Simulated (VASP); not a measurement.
# Be2Se (P4/nmm) in VASP: single point with PBE

Aim: the single point of Be2Se with PBE.

All numbers are computed with VASP 6.6.1; they aren't measurements. Logs are shortened: lines on timing, memory, paths and dates and some standing lists are left out, and cuts for length are marked.

## 1. The cell of the first run

The structure is tetragonal, space group P4/nmm (No. 129). Conventional cell: a = 3.233 Å, b = 3.233 Å, c = 8.013 Å, α = 90.00°, β = 90.00°, γ = 90.00°. Be (site symmetry -4m2) has 8 Be at 2.29 to 2.36 Å and 4 Se at 2.92 Å within 3.0 Å. Be (site symmetry 4mm) has 4 Be at 2.36 Å and 4 Se at 2.39 Å within 3.1 Å. Se (site symmetry 4mm) has 8 Be at 2.39 to 2.92 Å and 4 Se at 3.23 Å within 3.3 Å.

The cell was built from a structure type or drawn by symmetry, and may not be a known phase.

## 2. Single point, PBE

File INCAR:

```
SYSTEM = Be2Se
ALGO = Normal
EDIFF = 1E-6
ENCUT = 600
GGA = PE
GGA_COMPAT = .False.
ISIF = 2
ISMEAR = 0
LASPH = .True.
LCHARG = .False.
LREAL = .False.
LWAVE = .False.
NBANDS = 19
NELM = 120
PREC = Accurate
SIGMA = 0.2
```

File KPOINTS:

```
k-points
0
Gamma
  5 5 3
  0 0 0
```

File POSCAR:

```
Be2Se
1.0
    3.2334112149      0.0000000000      0.0000000000
    0.0000000000      3.2334112149      0.0000000000
    0.0000000000      0.0000000000      8.0127339553
Be Se
4 2
Direct
    0.0000000000      0.0000000000      0.0000000000
    0.5000000000      0.5000000000      0.0000000000
    0.5000000000      0.0000000000      0.2153462514
    0.0000000000      0.5000000000      0.7846537486
    0.5000000000      0.0000000000      0.6972391364
    0.0000000000      0.5000000000      0.3027608636
```

Potentials or basis: VASP PAW PBE potentials, release 64 (Be, Se).

On the command line:

```
> cat potpaw_PBE.64/Be/POTCAR potpaw_PBE.64/Se/POTCAR > POTCAR
> mpirun -np 1 vasp_std > vasp.out
```

OUTCAR:

```text
SYSTEM = Be2Se
   EDIFF = 1E-6
   ENCUT = 600
   GGA = PE
   ISIF = 2
   ISMEAR = 0
   LASPH = .True.
   LREAL = .False.
   NELM = 120
   PREC = Accurate

 ion  position               nearest neighbor table
   1  0.000  0.000  0.000-   2 2.29   2 2.29   2 2.29   2 2.29   4 2.36   4 2.36   3 2.36   3 2.36

   2  0.500  0.500  0.000-   1 2.29   1 2.29   1 2.29   1 2.29   3 2.36   4 2.36   4 2.36   3 2.36

   3  0.500  0.000  0.215-   1 2.36   2 2.36   2 2.36   1 2.36   6 2.39   6 2.39   6 2.39   6 2.39

   4  0.000  0.500  0.785-   1 2.36   2 2.36   1 2.36   2 2.36   5 2.39   5 2.39   5 2.39   5 2.39

   5  0.500  0.000  0.697-   4 2.39   4 2.39   4 2.39   4 2.39
   6  0.000  0.500  0.303-   3 2.39   3 2.39   3 2.39   3 2.39

  LATTYP: Found a simple tetragonal cell.
 ALAT       =     3.2334112149
 C/A-ratio  =     2.4781054505

  Lattice vectors:

 A1 = (   3.2334112149,   0.0000000000,   0.0000000000)
 A2 = (   0.0000000000,   3.2334112149,   0.0000000000)
 A3 = (   0.0000000000,   0.0000000000,   8.0127339553)

Analysis of symmetry for initial positions (statically):
=====================================================================
 Subroutine PRICEL returns:
 Original cell was already a primitive cell.

 Routine SETGRP: Setting up the symmetry group for a
 simple tetragonal supercell.

 Subroutine GETGRP returns: Found 16 space group operations
 (whereof  8 operations were pure point group operations)
 out of a pool of 16 trial point group operations.

The static configuration has the point symmetry D_2d.
 The point group associated with its full space group is D_4h.

Analysis of symmetry for dynamics (positions and initial velocities):
=====================================================================
 Subroutine PRICEL returns:
 Original cell was already a primitive cell.

 Routine SETGRP: Setting up the symmetry group for a
 simple tetragonal supercell.

 Subroutine GETGRP returns: Found 16 space group operations
 (whereof  8 operations were pure point group operations)
 out of a pool of 16 trial point group operations.

The dynamic configuration has the point symmetry D_2d.
 The point group associated with its full space group is D_4h.

 Subroutine INISYM returns: Found 16 space group operations
 (whereof  8 operations are pure point group operations),
[... 90 lines left out ...]
   NELM   =    120;   NELMIN=  2; NELMDL= -5     # of ELM steps
   EDIFF  = 0.1E-05   stopping-criterion for ELM
   LREAL  =      F    real-space projection
   EDIFFG = 0.1E-04   stopping-criterion for IOM
   NSW    =      0    number of steps for IOM
   IBRION =     -1    ionic relax: 0-MD 1-quasi-New 2-CG
   NFREE  =      0    steps in history (QN), initial steepest desc. (CG)
   ISIF   =      2    stress and relaxation
   ISYM   =      2    0-nonsym 1-usesym 2-fastsym
   POTIM  = 0.5000    time-step for ionic-motion
   TEBEG  =    0.0;   TEEND  =   0.0 temperature during run
   PSTRESS=    0.0 pullay stress
   NELECT =      20.0000    total number of electrons
   NUPDOWN=      -1.0000    fix difference up-down
   EMIN   =  10.00;   EMAX   =-10.00  energy-range for DOS
   EFERMI =   0.00;   METHOD = LEGACY
   ISMEAR =     0;   SIGMA  =   0.20  broadening in eV -4-tet -1-fermi 0-gaus
   EFERMI_NEDOS =   21; number of points for ismear=-14 and -15
   IALGO  =     38    algorithm
   IMIX   =      4    mixing-type and parameters
     AMIX     =   0.40;   BMIX     =  1.00
     AMIX_MAG =   1.60;   BMIX_MAG =  1.00
  volume/ion in A,a.u.               =      13.96        94.22
  Fermi-wavevector in a.u.,A,eV,Ry     =   1.015587  1.919182 14.033290  1.031418
  Thomas-Fermi vector in A             =   2.148882
   LORBIT       =      0    0 simple, 1 ext, 2 COOP (PROOUT), +10 PAW based schemes
   GGA     = PE    functional components
   LHFCALC =     F    Hartree Fock is set to
   AEXX    =    0.0000 exact exchange contribution
   IVDW    =     0    specifies the selected vdW correction
   LEPSILON=     F    determine dielectric tensor
   LRPA    =     F    only Hartree local field effects (RPA)
 non-spin polarized calculation
 Gauss-broadening in eV      SIGMA  =   0.20
  energy-cutoff  :      600.00
  volume of cell :       83.77
 maximum number of plane-waves:      2833
 NGX is ok and might be reduce to    28
   NGX = 13   NGY = 13   NGZ = 33

 number of electron      20.0000001 magnetization

 Free energy of the ion-electron system (eV)
  ---------------------------------------------------
  ext. energy  EPLUGINS =         0.00000000
  ---------------------------------------------------
  free energy    TOTEN  =       -20.86731118 eV

  energy without entropy =      -20.83647089  energy(sigma->0) =      -20.85189103

 E-fermi :   5.0357     XC(G=0):  -9.8407

 val. band max:        5.0007066058   @ k =   0.4000   0.0000   0.0000
 cond. band min:       5.1545508958   @ k =   0.4000   0.4000   0.0000
 fundamental gap:      0.1538442900
 Fermi energy:         5.0357066692

 k-point     1 :       0.0000    0.0000    0.0000
  band No.  band energies     occupation
      1      -9.8258      2.00000
      2      -9.4401      2.00000
      3      -3.3247      2.00000
      4       0.1071      2.00000
      5       2.7286      2.00000
      6       2.9223      2.00000
[... 241 lines left out ...]
      6      -0.6709      2.00000
[... 11 lines left out ...]
     18      11.8693      0.00000
     19      13.6188      0.00000

------------------------ aborting loop because EDIFF is reached ----------------------------------------

  FORCE on cell =-STRESS in cart. coord.  units (eV):
  Direction    XX          YY          ZZ          XY          YZ          ZX
  --------------------------------------------------------------------------------------
  -------------------------------------------------------------------------------------
  Total       -0.1818636     -0.1818636     -0.1441450      0.0000000      0.0000000      0.0000000
  in kB       -3.4781945     -3.4781945     -2.7568142      0.0000000      0.0000000      0.0000000
  external PRESSURE =      -3.2377344 kB  Pullay stress =       0.0000000 kB

 VOLUME and BASIS-vectors are now :
 -----------------------------------------------------------------------------
  energy-cutoff  :      600.00
  volume of cell :       83.77
      direct lattice vectors                 reciprocal lattice vectors
     3.233411215  0.000000000  0.000000000     0.309270901  0.000000000  0.000000000
     0.000000000  3.233411215  0.000000000     0.000000000  0.309270901  0.000000000
     0.000000000  0.000000000  8.012733955     0.000000000  0.000000000  0.124801348

 POSITION                                       TOTAL-FORCE (eV/Angst)
 -----------------------------------------------------------------------------------
      0.00000      0.00000      0.00000         0.000000     -0.000000      0.000000
      1.61671      1.61671      0.00000         0.000000      0.000000      0.000000
      1.61671      0.00000      1.72551         0.000000      0.000000     -0.078188
      0.00000      1.61671      6.28722         0.000000     -0.000000      0.078188
      1.61671      0.00000      5.58679        -0.000000     -0.000000      0.032739
      0.00000      1.61671      2.42594         0.000000      0.000000     -0.032739
 -----------------------------------------------------------------------------------
    total drift:                                0.000000     -0.000000      0.000000

  FREE ENERGIE OF THE ION-ELECTRON SYSTEM (eV)
  ---------------------------------------------------
  free  energy   TOTEN  =       -20.8673111813 eV

  energy  without entropy=      -20.8364708861  energy(sigma->0) =      -20.85189103
```

It took 46 s on 1 thread of Intel Xeon 8259CL, shared host; peak memory 0.22 GiB.

What came out:

| Item | Value |
| --- | --- |
| Free energy | -20.8673 eV |
| Pressure | -0.3 GPa |
| Largest force | 0.078 eV/Å |
| Band gap on the k mesh | zero (bands 10 and 11 overlap by 1.79 eV) |

Forces in eV/Å, atoms in the order of the input:
```
Be   0.000  0.000  0.000
Be   0.000  0.000  0.000
Be   0.000  0.000 -0.078
Be   0.000  0.000  0.078
Se   0.000  0.000  0.033
Se   0.000  0.000 -0.033
```

Levels at points of the mesh, in eV from the Fermi level:
```csv
k point,band 8,band 9,band 10,band 11,band 12,band 13
"(0.00, 0.00, 0.00)",-1.50,-1.50,1.71,1.98,1.98,2.89
```

Caveat: the k points lie up to 0.39 Å⁻¹ apart, too coarse for converged energies and pressures of a metal; this functional lacks dispersion, which binds the layers, so the pressure and a relaxed spacing across them are unreliable.
